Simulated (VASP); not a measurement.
# Ta2AlC2N (I4/mmm) in VASP: relaxation of cell and atoms with PBE

Aim: the relaxation of cell and atoms of Ta2AlC2N with PBE.

Program: VASP 6.6.1. These are calculated values, not measurements. Logs are shortened: lines on timing, memory, paths and dates and some standing lists are left out, and cuts for length are marked.

### 1 The cell of the first run

It takes space group I4/mmm (No. 139, tetragonal). The conventional cell has a = 3.885 Å, b = 3.885 Å, c = 10.358 Å, α = 90.00°, β = 90.00°, γ = 90.00°. Within 2.0 Å of Ta (site symmetry 4mm) lie 1 N at 1.51 Å. Within 3.7 Å of Al (site symmetry 4/mmm) lie 4 N at 2.75 Å and 10 Ta at 3.13 to 3.67 Å and 8 C at 3.24 Å. C (site symmetry -4m2) has 4 Ta at 2.22 Å and 4 C at 2.75 Å within 2.9 Å. N (site symmetry 4/mmm) has 2 Ta at 1.51 Å within 2.0 Å.

The cell was generated, and may not be a known phase.

### 2 Relaxation of cell and atoms, PBE

File INCAR:

```
SYSTEM = Ta2AlC2N
ALGO     = Normal         ! electronic algorithm
EDIFF    = 1E-7           ! SCF threshold, eV
EDIFFG   = -0.04          ! ionic threshold
ENCUT    = 700            ! plane-wave cutoff, eV
GGA      = PE             ! functional
GGA_COMPAT= .FALSE.      
IBRION   = 2              ! ionic algorithm
ISIF     = 3              ! what is computed and relaxed
ISMEAR   = 0              ! smearing method
LASPH    = .TRUE.         ! aspherical terms in the spheres
LCHARG   = .FALSE.        ! write CHGCAR
LREAL    = .FALSE.        ! projectors in reciprocal space
LWAVE    = .FALSE.        ! write WAVECAR
NELM     = 120            ! most SCF steps
NELMIN   = 4            
NSW      = 90             ! ionic steps
PREC     = Accurate       ! precision mode
SIGMA    = 0.1            ! smearing width, eV
```

File KPOINTS:

```
k-points
0
G
  6 6 6
  0 0 0
```

File POSCAR:

```
Ta2AlC2N
1.0
   -1.9423436500      1.9423436500      5.1790373600
    1.9423436500     -1.9423436500      5.1790373600
    1.9423436500      1.9423436500     -5.1790373600
Ta Al C N
2 1 2 1
Direct
    0.6457520100      0.6457520100      0.0000000000
    0.3542479900      0.3542479900      0.0000000000
    0.0000000000      0.0000000000      0.0000000000
    0.2500000000      0.7500000000      0.5000000000
    0.7500000000      0.2500000000      0.5000000000
    0.5000000000      0.5000000000      0.0000000000
```

Potentials or basis: VASP PAW PBE potentials, release 64 (Ta_sv_GW, Al, C, N).

The run is started by

```console
cat potpaw_PBE.64/Ta_sv_GW/POTCAR potpaw_PBE.64/Al/POTCAR potpaw_PBE.64/C/POTCAR potpaw_PBE.64/N/POTCAR > POTCAR
mpirun -np 1 vasp_std > vasp.out
```

OUTCAR:

```text
SYSTEM = Ta2AlC2N
   EDIFF = 1E-7
   EDIFFG = -0.04
   ENCUT = 700
   GGA = PE
   IBRION = 2
   ISIF = 3
   ISMEAR = 0
   LASPH = .TRUE.
   LREAL = .FALSE.
   NELM = 120
   NELMIN = 4
   NSW = 90
   PREC = Accurate

 ion  position               nearest neighbor table
   1  0.646  0.646  0.000-   6 1.51   5 2.22   4 2.22   4 2.22   5 2.22   2 3.02   3 3.13   3 3.13
                             3 3.13   3 3.13
   2  0.354  0.354  0.000-   6 1.51   4 2.22   5 2.22   5 2.22   4 2.22   1 3.02   3 3.13   3 3.13
                             3 3.13   3 3.13
   3  0.000  0.000  0.000-   1 3.13   2 3.13   1 3.13   2 3.13   1 3.13   2 3.13   2 3.13   1 3.13

   4  0.250  0.750  0.500-   2 2.22   1 2.22   2 2.22   1 2.22
   5  0.750  0.250  0.500-   2 2.22   1 2.22   2 2.22   1 2.22
   6  0.500  0.500  0.000-   1 1.51   2 1.51

  LATTYP: Found a body centered tetragonal cell.
 ALAT       =     3.8846873000
 C/A-ratio  =     2.6663857140

  Lattice vectors:

 A1 = (  -1.9423436500,   1.9423436500,   5.1790373600)
 A2 = (   1.9423436500,  -1.9423436500,   5.1790373600)
 A3 = (   1.9423436500,   1.9423436500,  -5.1790373600)

Analysis of symmetry for initial positions (statically):
=====================================================================
 Subroutine PRICEL returns:
 Original cell was already a primitive cell.

 Routine SETGRP: Setting up the symmetry group for a
 body centered tetragonal supercell.

 Subroutine GETGRP returns: Found 16 space group operations
 (whereof 16 operations were pure point group operations)
 out of a pool of 16 trial point group operations.

The static configuration has the point symmetry D_4h.

Analysis of symmetry for dynamics (positions and initial velocities):
=====================================================================
 Subroutine PRICEL returns:
 Original cell was already a primitive cell.

 Routine SETGRP: Setting up the symmetry group for a
 body centered tetragonal supercell.

 Subroutine GETGRP returns: Found 16 space group operations
 (whereof 16 operations were pure point group operations)
 out of a pool of 16 trial point group operations.

The dynamic configuration has the point symmetry D_4h.

 Subroutine INISYM returns: Found 16 space group operations
 (whereof 16 operations are pure point group operations),
 and found     1 'primitive' translations

----------------------------------------------------------------------------------------

                                     Primitive cell

  volume of cell :      78.1558

  direct lattice vectors                    reciprocal lattice vectors
    -1.942343650  1.942343650  5.179037360     0.000000000  0.257420977  0.096543038
     1.942343650 -1.942343650  5.179037360     0.257420977  0.000000000  0.096543038
     1.942343650  1.942343650 -5.179037360     0.257420977  0.257420977  0.000000000

  length of vectors
     5.862407840  5.862407840  5.862407840     0.274929296  0.274929296  0.364048237

  position of ions in fractional coordinates (direct lattice)
     0.645752010  0.645752010  0.000000000
     0.354247990  0.354247990  0.000000000
     0.000000000  0.000000000  0.000000000
     0.250000000  0.750000000  0.500000000
     0.750000000  0.250000000  0.500000000
     0.500000000  0.500000000  0.000000000

  ion indices of the primitive-cell ions
   primitive index   ion index
                 1           1
                 2           2
                 3           3
                 4           4
                 5           5
                 6           6

----------------------------------------------------------------------------------------

 KPOINTS: k-points

Automatic generation of k-mesh.
 Grid dimensions read from file:
 generate k-points for:    6    6    6

 Generating k-lattice:

  Cartesian coordinates                     Fractional coordinates (reciprocal lattice)
     0.000000000  0.042903496  0.016090506     0.166666667  0.000000000  0.000000000
     0.042903496  0.000000000  0.016090506     0.000000000  0.166666667  0.000000000
     0.042903496  0.042903496  0.000000000     0.000000000  0.000000000  0.166666667

  Length of vectors
     0.045821549  0.045821549  0.060674706

  Shift w.r.t. Gamma in fractional coordinates (k-lattice)
     0.000000000  0.000000000  0.000000000

 Subroutine IBZKPT returns following result:
 ===========================================

 Found     30 irreducible k-points:

 Following reciprocal coordinates:
            Coordinates               Weight
  0.000000  0.000000  0.000000      1.000000
  0.166667  0.000000  0.000000      8.000000
  0.333333  0.000000  0.000000      8.000000
  0.500000  0.000000 -0.000000      4.000000
  0.166667  0.166667  0.000000      8.000000
  0.333333  0.166667  0.000000     16.000000
[... 16 lines left out ...]
 -0.333333 -0.333333  0.166667      8.000000
 -0.166667 -0.333333  0.166667      8.000000
 [... further k-points ...]
   k-points           NKPTS =     30   k-points in BZ     NKDIM =     30   number of bands    NBANDS=     25
   number of dos      NEDOS =    301   number of ions     NIONS =      6
   total plane-waves  NPLWV = 157464
   dimension x,y,z NGX =    54 NGY =   54 NGZ =   54
   dimension x,y,z NGXF=   108 NGYF=  108 NGZF=  108
   ions per type =               2   1   2   1
   NGX,Y,Z   is equivalent  to a cutoff of  15.31, 15.31, 15.31 a.u.
   NGXF,Y,Z  is equivalent  to a cutoff of  30.63, 30.63, 30.63 a.u.
 SYSTEM =  Ta2AlC2N
   PREC   = accura    normal or accurate (medium, high low for compatibility)
   ISTART =      0    job   : 0-new  1-cont  2-samecut
   ICHARG =      2    charge: 1-file 2-atom 10-const
   ISPIN  =      1    spin polarized calculation?
   LNONCOLLINEAR =      F non collinear calculations
   LSORBIT =      F    spin-orbit coupling
   LASPH  =      T    aspherical Exc in radial PAW
   ENCUT  =  700.0 eV  51.45 Ry    7.17 a.u.  12.65 12.65 12.65*2*pi/ulx,y,z
   NELM   =    120;   NELMIN=  4; NELMDL= -5     # of ELM steps
   EDIFF  = 0.1E-06   stopping-criterion for ELM
   LREAL  =      F    real-space projection
   EDIFFG = -.4E-01   stopping-criterion for IOM
   NSW    =     90    number of steps for IOM
   IBRION =      2    ionic relax: 0-MD 1-quasi-New 2-CG
   NFREE  =      1    steps in history (QN), initial steepest desc. (CG)
   ISIF   =      3    stress and relaxation
   ISYM   =      2    0-nonsym 1-usesym 2-fastsym
   POTIM  = 0.5000    time-step for ionic-motion
   TEBEG  =    0.0;   TEEND  =   0.0 temperature during run
   PSTRESS=    0.0 pullay stress
   NELECT =      42.0000    total number of electrons
   NUPDOWN=      -1.0000    fix difference up-down
   EMIN   =  10.00;   EMAX   =-10.00  energy-range for DOS
   EFERMI =   0.00;   METHOD = LEGACY
   ISMEAR =     0;   SIGMA  =   0.10  broadening in eV -4-tet -1-fermi 0-gaus
   EFERMI_NEDOS =   21; number of points for ismear=-14 and -15
   IALGO  =     38    algorithm
   IMIX   =      4    mixing-type and parameters
     AMIX     =   0.40;   BMIX     =  1.00
     AMIX_MAG =   1.60;   BMIX_MAG =  1.00
  volume/ion in A,a.u.               =      13.03        87.90
  Fermi-wavevector in a.u.,A,eV,Ry     =   1.330978  2.515184 24.102753  1.771502
  Thomas-Fermi vector in A             =   2.460024
   LORBIT       =      0    0 simple, 1 ext, 2 COOP (PROOUT), +10 PAW based schemes
   GGA     = PE    functional components
   LHFCALC =     F    Hartree Fock is set to
   AEXX    =    0.0000 exact exchange contribution
   IVDW    =     0    specifies the selected vdW correction
   LEPSILON=     F    determine dielectric tensor
   LRPA    =     F    only Hartree local field effects (RPA)
 conjugate gradient relaxation of ions
 non-spin polarized calculation
 Gauss-broadening in eV      SIGMA  =   0.10
  energy-cutoff  :      700.00
  volume of cell :       78.16
 maximum number of plane-waves:      3310
 NGX is ok and might be reduce to    54

--------------------------------------- Ionic step        1  -------------------------------------------

 number of electron      41.9999999 magnetization

 Free energy of the ion-electron system (eV)
  ---------------------------------------------------
  ext. energy  EPLUGINS =         0.00000000
  ---------------------------------------------------
  free energy    TOTEN  =       -47.53019093 eV

  energy without entropy =      -47.52079876  energy(sigma->0) =      -47.52549485

------------------------ aborting loop because EDIFF is reached ----------------------------------------

  FORCE on cell =-STRESS in cart. coord.  units (eV):
  Direction    XX          YY          ZZ          XY          YZ          ZX
  --------------------------------------------------------------------------------------
  -------------------------------------------------------------------------------------
  Total        4.1316969      4.1316969     86.2076956      0.0000000      0.0000000     -0.0000000
  in kB       84.6989168     84.6989168   1767.2396356      0.0000000      0.0000000     -0.0000000
  external PRESSURE =     645.5458230 kB  Pullay stress =       0.0000000 kB
[... 1464 lines left out ...]
     24       6.3632      0.00000
     25       7.1307      0.00000

 [... further k-points ...]

[... ionic steps 4 to 15 ...]

--------------------------------------- Ionic step       16  -------------------------------------------

 number of electron      42.0000001 magnetization

------------------------ aborting loop because EDIFF is reached ----------------------------------------

  FORCE on cell =-STRESS in cart. coord.  units (eV):
  Direction    XX          YY          ZZ          XY          YZ          ZX
  --------------------------------------------------------------------------------------
  -------------------------------------------------------------------------------------
  Total       -0.4112702     -0.4112702     -0.6371894      0.0000000      0.0000000      0.0000000
  in kB       -6.2951610     -6.2951610     -9.7532238      0.0000000      0.0000000      0.0000000
  external PRESSURE =      -7.4478486 kB  Pullay stress =       0.0000000 kB
[... 65 lines left out ...]
  energy  without entropy=      -53.2651522330  energy(sigma->0) =      -53.28290473

--------------------------------------- Ionic step       18  -------------------------------------------

 number of electron      42.0000002 magnetization

 Free energy of the ion-electron system (eV)
  ---------------------------------------------------
  ext. energy  EPLUGINS =         0.00000000
  ---------------------------------------------------
  free energy    TOTEN  =       -53.30403507 eV

  energy without entropy =      -53.26902729  energy(sigma->0) =      -53.28653118

 E-fermi :   4.8276     XC(G=0): -10.0876

 val. band max:        4.8240018934   @ k =  -0.3333   0.3333   0.3333
 cond. band min:       4.8276219920   @ k =   0.3333   0.3333   0.0000
 fundamental gap:      0.0036200986
 Fermi energy:         4.8275912006

 k-point     1 :       0.0000    0.0000    0.0000
  band No.  band energies     occupation
      1     -63.4553      2.00000
      2     -63.4059      2.00000
      3     -30.1709      2.00000
      4     -30.1709      2.00000
      5     -30.0285      2.00000
      6     -29.8864      2.00000
[... 696 lines left out ...]
  FREE ENERGIE OF THE ION-ELECTRON SYSTEM (eV)
  ---------------------------------------------------
  free  energy   TOTEN  =       -53.3040350741 eV

  energy  without entropy=      -53.2690272855  energy(sigma->0) =      -53.28653118

 reached required accuracy - stopping structural energy minimisation
```

Wall time 71 min (1 thread of Intel Xeon Platinum 8375C at 2.90GHz (Ice Lake), shared host); peak memory 0.53 GiB.

Results:

```
Free energy                           : -53.3040 eV
Relaxed volume                        : 17.33 Å³/atom
Relaxed cell                          : a = 7.439 Å, b = 7.439 Å, c = 7.439 Å, α = 149.79°, β = 149.79°, γ = 43.26°
Space group after relaxing (to 0.1 Å) : I4/mmm (No. 139)
Energy gained by relaxing             : 962.3 meV/atom
Ionic steps                           : 18
Pressure after relaxing               : -0.2 GPa
Largest force after relaxing          : 0.033 eV/Å
Band gap on the k mesh                : zero (bands 21 and 22 overlap by 0.92 eV)
```

Forces on the atoms (eV/Å):
```
Ta   0.000  0.000  0.033
Ta   0.000  0.000 -0.033
Al   0.000  0.000  0.000
C    0.000  0.000  0.000
C    0.000  0.000  0.000
N    0.000  0.000  0.000
```

Step by step:
| step | energy change (eV) | largest force (eV/Å) | pressure (GPa) | volume (Å³) |
| --- | --- | --- | --- | --- |
| 1 | 0.0000 | 33.6126 | 64.55 | 78.16 |
| 2 | -2.1279 | 2.7608 | -22.17 | 141.27 |
| 3 | -4.0706 | 0.3004 | -12.35 | 132.22 |
| 4 | -4.2871 | 1.0360 | -7.70 | 128.85 |
| 5 | -4.2804 | 1.7982 | -4.92 | 127.01 |
| 6 | -4.2383 | 2.2074 | -3.32 | 125.98 |
| 7 | -5.0826 | 1.4297 | -5.16 | 118.06 |
| 8 | -5.6681 | 0.6707 | -4.05 | 106.29 |
| 9 | -5.6722 | 0.0176 | -4.76 | 108.51 |
| 10 | -5.6807 | 0.2569 | -4.50 | 107.61 |
| 11 | -5.4905 | 1.0922 | 11.79 | 96.20 |
| 12 | -5.7386 | 0.1343 | 0.06 | 103.77 |
| 13 | -5.7387 | 0.1442 | 0.16 | 103.68 |
| 14 | -5.7531 | 0.2555 | 0.17 | 103.92 |
| 15 | -5.7640 | 0.4098 | 0.18 | 104.34 |
| 16 | -5.7703 | 0.1208 | -0.74 | 104.67 |
| 17 | -5.7705 | 0.0743 | -0.89 | 104.72 |
| 18 | -5.7738 | 0.0333 | -0.22 | 103.97 |

Final structure:
```xyz
6
Lattice="-1.9387 1.9387 6.9152 1.9387 -1.9387 6.9152 1.9387 1.9387 -6.9152" Properties=species:S:1:pos:R:3 pbc="T T T"
Ta    0.0000    0.0000   11.0451
Ta    0.0000    0.0000    2.7853
Al    0.0000    0.0000    0.0000
C     1.9387    0.0000    3.4576
C     0.0000    1.9387    3.4576
N     0.0000    0.0000    6.9152
```

Caveat: the volume moved by over 15 % at a fixed basis, so the end points are rough; spin-orbit coupling is left out, which moves the levels of the heavy elements.
